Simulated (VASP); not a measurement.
# MgH2 (P4/mmm) in VASP: a series of runs

MgH2 is run at these levels: PBE; tasks: single point.

Program: VASP 6.6.1. These are calculated values, not measurements. Logs are shortened: lines on timing, memory, paths and dates and some standing lists are left out, and cuts for length are marked.

## 1. The cell of the first run

Symmetry: P4/mmm, No. 123, tetragonal system. The conventional cell has a = 3.999 Å, b = 3.999 Å, c = 3.999 Å, α = 90.00°, β = 90.00°, γ = 90.00°. Within 2.6 Å of Mg (site symmetry 4/mmm) lie 4 H at 2.00 Å. Within 2.6 Å of H (site symmetry mmm) lie 2 Mg at 2.00 Å.

## 2. Single point, PBE (atoms taken out)

INCAR

```
SYSTEM = MgH2
ALGO = Normal
EDIFF = 1E-6
ENCUT = 600
GGA = PE
GGA_COMPAT = .False.
ISIF = 2
ISMEAR = 0
LASPH = .True.
LCHARG = .False.
LREAL = .False.
LWAVE = .False.
NBANDS = 9
NELM = 120
PREC = Accurate
SIGMA = 0.1
```

KPOINTS

```
k-points
0
Gamma
  4 4 4
  0 0 0
```

POSCAR

```
MgH2
1.0
    3.9994249600      0.0000000000      0.0000000000
    0.0000000000      3.9994249600      0.0000000000
    0.0000000000      0.0000000000      3.9994249600
Mg H
1 2
Direct
    0.0000000000      0.0000000000      0.0000000000
    0.5000000000      0.0000000000      0.0000000000
    0.0000000000      0.5000000000      0.0000000000
```

Potentials or basis: VASP PAW PBE potentials, release 64 (Mg, H).

Run with:

```console
> cat potpaw_PBE.64/Mg/POTCAR potpaw_PBE.64/H/POTCAR > POTCAR
> mpirun -np 1 vasp_std > vasp.out
```

OUTCAR:

```text
SYSTEM = MgH2
   EDIFF = 1E-6
   ENCUT = 600
   GGA = PE
   ISIF = 2
   ISMEAR = 0
   LASPH = .True.
   LREAL = .False.
   NELM = 120
   PREC = Accurate

 ion  position               nearest neighbor table
   1  0.000  0.000  0.000-   2 2.00   3 2.00   3 2.00   2 2.00
   2  0.500  0.000  0.000-   1 2.00   1 2.00
   3  0.000  0.500  0.000-   1 2.00   1 2.00

  LATTYP: Found a simple cubic cell.
 ALAT       =     3.9994249600

  Lattice vectors:

 A1 = (   3.9994249600,   0.0000000000,   0.0000000000)
 A2 = (   0.0000000000,   3.9994249600,   0.0000000000)
 A3 = (   0.0000000000,   0.0000000000,   3.9994249600)

Analysis of symmetry for initial positions (statically):
=====================================================================
 Subroutine PRICEL returns:
 Original cell was already a primitive cell.

 Routine SETGRP: Setting up the symmetry group for a
 simple cubic supercell.

 Subroutine GETGRP returns: Found 16 space group operations
 (whereof 16 operations were pure point group operations)
 out of a pool of 48 trial point group operations.

The static configuration has the point symmetry D_4h.

Analysis of symmetry for dynamics (positions and initial velocities):
=====================================================================
 Subroutine PRICEL returns:
 Original cell was already a primitive cell.

 Routine SETGRP: Setting up the symmetry group for a
 simple cubic supercell.

 Subroutine GETGRP returns: Found 16 space group operations
 (whereof 16 operations were pure point group operations)
 out of a pool of 48 trial point group operations.

The dynamic configuration has the point symmetry D_4h.

 Subroutine INISYM returns: Found 16 space group operations
 (whereof 16 operations are pure point group operations),
 and found     1 'primitive' translations

----------------------------------------------------------------------------------------

                                     Primitive cell

  volume of cell :      63.9724

  direct lattice vectors                    reciprocal lattice vectors
     3.999424960  0.000000000  0.000000000     0.250035945  0.000000000  0.000000000
     0.000000000  3.999424960  0.000000000     0.000000000  0.250035945  0.000000000
     0.000000000  0.000000000  3.999424960     0.000000000  0.000000000  0.250035945

  length of vectors
     3.999424960  3.999424960  3.999424960     0.250035945  0.250035945  0.250035945

  position of ions in fractional coordinates (direct lattice)
     0.000000000  0.000000000  0.000000000
     0.500000000  0.000000000  0.000000000
     0.000000000  0.500000000  0.000000000

  ion indices of the primitive-cell ions
   primitive index   ion index
                 1           1
                 2           2
                 3           3

----------------------------------------------------------------------------------------

 KPOINTS: k-points

Automatic generation of k-mesh.
 Grid dimensions read from file:
 generate k-points for:    4    4    4

 Generating k-lattice:

  Cartesian coordinates                     Fractional coordinates (reciprocal lattice)
     0.062508986  0.000000000  0.000000000     0.250000000  0.000000000  0.000000000
     0.000000000  0.062508986  0.000000000     0.000000000  0.250000000  0.000000000
     0.000000000  0.000000000  0.062508986     0.000000000  0.000000000  0.250000000

  Length of vectors
     0.062508986  0.062508986  0.062508986

  Shift w.r.t. Gamma in fractional coordinates (k-lattice)
     0.000000000  0.000000000  0.000000000

 Subroutine IBZKPT returns following result:
 ===========================================

 Found     18 irreducible k-points:

 Following reciprocal coordinates:
            Coordinates               Weight
  0.000000  0.000000  0.000000      1.000000
  0.250000  0.000000  0.000000      4.000000
  0.000000  0.000000  0.250000      2.000000
  0.500000  0.000000  0.000000      2.000000
  0.000000  0.000000  0.500000      1.000000
  0.250000  0.250000  0.000000      4.000000
[... 10 lines left out ...]
  0.250000  0.500000  0.500000      4.000000
  0.500000  0.500000  0.500000      1.000000
   k-points           NKPTS =     18   k-points in BZ     NKDIM =     18   number of bands    NBANDS=      9
   number of dos      NEDOS =    301   number of ions     NIONS =      3
   total plane-waves  NPLWV =  32768
   dimension x,y,z NGX =    32 NGY =   32 NGZ =   32
   dimension x,y,z NGXF=    64 NGYF=   64 NGZF=   64
   ions per type =               1   2
   NGX,Y,Z   is equivalent  to a cutoff of  13.30, 13.30, 13.30 a.u.
   NGXF,Y,Z  is equivalent  to a cutoff of  26.60, 26.60, 26.60 a.u.
 SYSTEM =  MgH2
   PREC   = accura    normal or accurate (medium, high low for compatibility)
   ISTART =      0    job   : 0-new  1-cont  2-samecut
   ICHARG =      2    charge: 1-file 2-atom 10-const
   ISPIN  =      1    spin polarized calculation?
   LNONCOLLINEAR =      F non collinear calculations
   LSORBIT =      F    spin-orbit coupling
   LASPH  =      T    aspherical Exc in radial PAW
   ENCUT  =  600.0 eV  44.10 Ry    6.64 a.u.   7.99  7.99  7.99*2*pi/ulx,y,z
   NELM   =    120;   NELMIN=  2; NELMDL= -5     # of ELM steps
   EDIFF  = 0.1E-05   stopping-criterion for ELM
   LREAL  =      F    real-space projection
   EDIFFG = 0.1E-04   stopping-criterion for IOM
   NSW    =      0    number of steps for IOM
   IBRION =     -1    ionic relax: 0-MD 1-quasi-New 2-CG
   NFREE  =      0    steps in history (QN), initial steepest desc. (CG)
   ISIF   =      2    stress and relaxation
   ISYM   =      2    0-nonsym 1-usesym 2-fastsym
   POTIM  = 0.5000    time-step for ionic-motion
   TEBEG  =    0.0;   TEEND  =   0.0 temperature during run
   PSTRESS=    0.0 pullay stress
   NELECT =       4.0000    total number of electrons
   NUPDOWN=      -1.0000    fix difference up-down
   EMIN   =  10.00;   EMAX   =-10.00  energy-range for DOS
   EFERMI =   0.00;   METHOD = LEGACY
   ISMEAR =     0;   SIGMA  =   0.10  broadening in eV -4-tet -1-fermi 0-gaus
   EFERMI_NEDOS =   21; number of points for ismear=-14 and -15
   IALGO  =     38    algorithm
   IMIX   =      4    mixing-type and parameters
     AMIX     =   0.40;   BMIX     =  1.00
     AMIX_MAG =   1.60;   BMIX_MAG =  1.00
  volume/ion in A,a.u.               =      21.32       143.90
  Fermi-wavevector in a.u.,A,eV,Ry     =   0.649776  1.227899  5.744507  0.422209
  Thomas-Fermi vector in A             =   1.718842
   LORBIT       =      0    0 simple, 1 ext, 2 COOP (PROOUT), +10 PAW based schemes
   GGA     = PE    functional components
   LHFCALC =     F    Hartree Fock is set to
   AEXX    =    0.0000 exact exchange contribution
   IVDW    =     0    specifies the selected vdW correction
   LEPSILON=     F    determine dielectric tensor
   LRPA    =     F    only Hartree local field effects (RPA)
 non-spin polarized calculation
 Gauss-broadening in eV      SIGMA  =   0.10
  energy-cutoff  :      600.00
  volume of cell :       63.97
 maximum number of plane-waves:      2176
 NGX is ok and might be reduce to    32

 number of electron       4.0000001 magnetization

 Free energy of the ion-electron system (eV)
  ---------------------------------------------------
  ext. energy  EPLUGINS =         0.00000000
  ---------------------------------------------------
  free energy    TOTEN  =        -7.53222391 eV

  energy without entropy =       -7.53222390  energy(sigma->0) =       -7.53222391

 E-fermi :  -1.4176     XC(G=0):  -5.7742

 val. band max:       -1.7598081343   @ k =   0.0000   0.0000   0.5000
 cond. band min:      -1.0754287826   @ k =   0.5000   0.5000   0.0000
 fundamental gap:      0.6843793516
 Fermi energy:        -1.4176137516

 k-point     1 :       0.0000    0.0000    0.0000
  band No.  band energies     occupation
      1      -6.6570      2.00000
      2      -1.9719      2.00000
      3       2.9045      0.00000
      4       4.0840      0.00000
      5       4.0840      0.00000
      6       4.1628      0.00000
      7       6.9624      0.00000
      8      12.5189      0.00000
      9      12.6256      0.00000

 k-point     2 :       0.2500    0.0000    0.0000
  band No.  band energies     occupation
      1      -6.1650      2.00000
      2      -2.8734      2.00000
      3       2.3913      0.00000
      4       4.5225      0.00000
      5       4.5324      0.00000
      6       4.6340      0.00000
      7       9.2214      0.00000
      8       9.4796      0.00000
      9       9.5830      0.00000

 k-point     3 :       0.0000    0.0000    0.2500
  band No.  band energies     occupation
      1      -6.3657      2.00000
      2      -1.8689      2.00000
      3       0.4313      0.00000
      4       4.4805      0.00000
      5       4.4805      0.00000
      6       6.2667      0.00000
      7       8.3527      0.00000
      8       9.7810      0.00000
      9       9.9529      0.00000

 k-point     4 :       0.5000    0.0000    0.0000
  band No.  band energies     occupation
      1      -5.0652      2.00000
      2      -4.3857      2.00000
      3       2.2939      0.00000
      4       5.1901      0.00000
      5       5.2876      0.00000
      6       5.4824      0.00000
      7       7.5544      0.00000
      8       7.7464      0.00000
      9       8.1176      0.00000

 k-point     5 :       0.0000    0.0000    0.5000
  band No.  band energies     occupation
      1      -6.0006      2.00000
      2      -1.7598      2.00000
      3      -0.9056      0.00000
      4       5.0748      0.00000
      5       5.0748      0.00000
      6       7.5738      0.00000
      7       8.3114      0.00000
      8       8.3114      0.00000
      9       8.6424      0.00000

 k-point     6 :       0.2500    0.2500    0.0000
  band No.  band energies     occupation
      1      -5.6901      2.00000
      2      -3.1540      2.00000
      3       0.9832      0.00000
      4       4.0822      0.00000
      5       5.1056      0.00000
      6       6.7117      0.00000
      7       6.7982      0.00000
      8       9.6512      0.00000
      9      10.2098      0.00000
[... 97 lines left out ...]
 k-point    15 :       0.2500    0.2500    0.5000
  band No.  band energies     occupation
      1      -5.0825      2.00000
      2      -2.8279      2.00000
      3       0.1050      0.00000
      4       2.6096      0.00000
      5       5.0121      0.00000
      6       5.1895      0.00000
      7       6.3781      0.00000
      8       8.0654      0.00000
      9      10.3711      0.00000

 k-point    16 :       0.5000    0.5000    0.2500
  band No.  band energies     occupation
      1      -3.7649      2.00000
      2      -3.7649      2.00000
      3      -0.5355      0.00000
      4       3.0342      0.00000
      5       4.1222      0.00000
      6       5.0659      0.00000
      7       5.0659      0.00000
      8       8.3945      0.00000
      9      11.9990      0.00000

 k-point    17 :       0.2500    0.5000    0.5000
  band No.  band energies     occupation
      1      -4.0771      2.00000
      2      -3.7602      2.00000
      3       1.0463      0.00000
      4       2.0235      0.00000
      5       3.0226      0.00000
      6       5.0558      0.00000
      7       5.9431      0.00000
      8       8.3946      0.00000
      9       9.5130      0.00000

 k-point    18 :       0.5000    0.5000    0.5000
  band No.  band energies     occupation
      1      -3.5675      2.00000
      2      -3.5675      2.00000
      3       0.5627      0.00000
      4       2.0114      0.00000
      5       3.8540      0.00000
      6       3.8540      0.00000
      7       3.8673      0.00000
      8       6.4074      0.00000
      9      13.4621      0.00000

------------------------ aborting loop because EDIFF is reached ----------------------------------------

  FORCE on cell =-STRESS in cart. coord.  units (eV):
  Direction    XX          YY          ZZ          XY          YZ          ZX
  --------------------------------------------------------------------------------------
  -------------------------------------------------------------------------------------
  Total       -2.5472325     -2.5472325      0.3984342      0.0000000      0.0000000      0.0000000
  in kB      -63.7949805    -63.7949805      9.9787141      0.0000000      0.0000000      0.0000000
  external PRESSURE =     -39.2037490 kB  Pullay stress =       0.0000000 kB

 VOLUME and BASIS-vectors are now :
 -----------------------------------------------------------------------------
  energy-cutoff  :      600.00
  volume of cell :       63.97
      direct lattice vectors                 reciprocal lattice vectors
     3.999424960  0.000000000  0.000000000     0.250035945  0.000000000  0.000000000
     0.000000000  3.999424960  0.000000000     0.000000000  0.250035945  0.000000000
     0.000000000  0.000000000  3.999424960     0.000000000  0.000000000  0.250035945

 POSITION                                       TOTAL-FORCE (eV/Angst)
 -----------------------------------------------------------------------------------
      0.00000      0.00000      0.00000         0.000000      0.000000      0.000000
      1.99971      0.00000      0.00000         0.000000      0.000000      0.000000
      0.00000      1.99971      0.00000         0.000000      0.000000      0.000000
 -----------------------------------------------------------------------------------
    total drift:                                0.000000      0.000000     -0.000000

  FREE ENERGIE OF THE ION-ELECTRON SYSTEM (eV)
  ---------------------------------------------------
  free  energy   TOTEN  =        -7.5322239149 eV

  energy  without entropy=       -7.5322239004  energy(sigma->0) =       -7.53222391
```

Wall time 5.7 s (1 thread of Intel Xeon (Emerald Rapids), shared host); peak memory 0.18 GiB.

What came out:

- Free energy: -7.5322 eV
- Pressure: -3.9 GPa
- Band gap on the k mesh: 0.68 eV (least direct gap 0.85 eV)

Caveat: the cell differs from its parent crystal (atoms taken out); the stress differs along the axes, from -6 to 1 GPa.

## 3. Single point, PBE (atoms taken out)

INCAR

```
PREC = Accurate ; ENCUT = 600
EDIFF = 1E-6 ; ISMEAR = 0
SIGMA = 0.02 ; LREAL = False
LASPH = True ; NELM = 120
ALGO = Normal ; ISIF = 2
LWAVE = False ; LCHARG = True
GGA = PE ; LELF = True
LVHAR = True ; NBANDS = 9
GGA_COMPAT = False
```

KPOINTS

```
Automatic mesh
0
Gamma
  8 8 8
```

POSCAR

```
MgH2
1.0
    3.7048226192      0.0000000000      0.0000000000
    0.0000000000      3.7048226192      0.0000000000
    0.0000000000      0.0000000000      5.5863777115
Mg H
1 2
Direct
    0.0000000000      0.0000000000      0.0000000000
    0.5000000000      0.0000000000      0.0000000000
    0.0000000000      0.5000000000      0.0000000000
```

Potentials or basis: VASP PAW PBE potentials, release 64 (Mg, H).

Run with:

```console
> cat potpaw_PBE.64/Mg/POTCAR potpaw_PBE.64/H/POTCAR > POTCAR
> mpirun -np 1 vasp_std > vasp.out
```

It took 38 s on 1 thread of Intel Xeon 8481C, shared host; peak memory 0.24 GiB.

Results (log left out):

```yaml
Free_energy: -7.7833 eV
Pressure: 0.0 GPa
Band_gap_on_the_k_mesh: 0.91 eV
```

Stress tensor (GPa, compression positive):
```
-0.06  0.00  0.00
 0.00 -0.06  0.00
 0.00  0.00  0.02
```

Levels at points of the mesh, in eV from the valence-band top:
```csv
k point,band 1,band 2,band 3,band 4,band 5,band 6,band 7
"(0.00, 0.00, 0.00)",-5.28,-0.01,2.70,3.13,7.22,7.22,9.86
"(0.50, 0.00, 0.00)",-3.32,-2.83,4.64,4.69,5.90,6.16,8.77
"(0.50, 0.50, 0.00)",-2.23,-2.23,2.14,4.53,6.69,7.78,7.78
"(0.00, 0.00, 0.50)",-5.21,0.00,0.91,7.03,7.36,7.36,8.76
"(0.50, 0.00, 0.50)",-3.26,-2.78,3.06,4.20,6.33,8.71,9.00
"(0.50, 0.50, 0.50)",-2.20,-2.20,2.43,4.84,5.26,6.18,6.18
```

Caveat: the cell differs from its parent crystal (atoms taken out). A k mesh can miss the band edges.
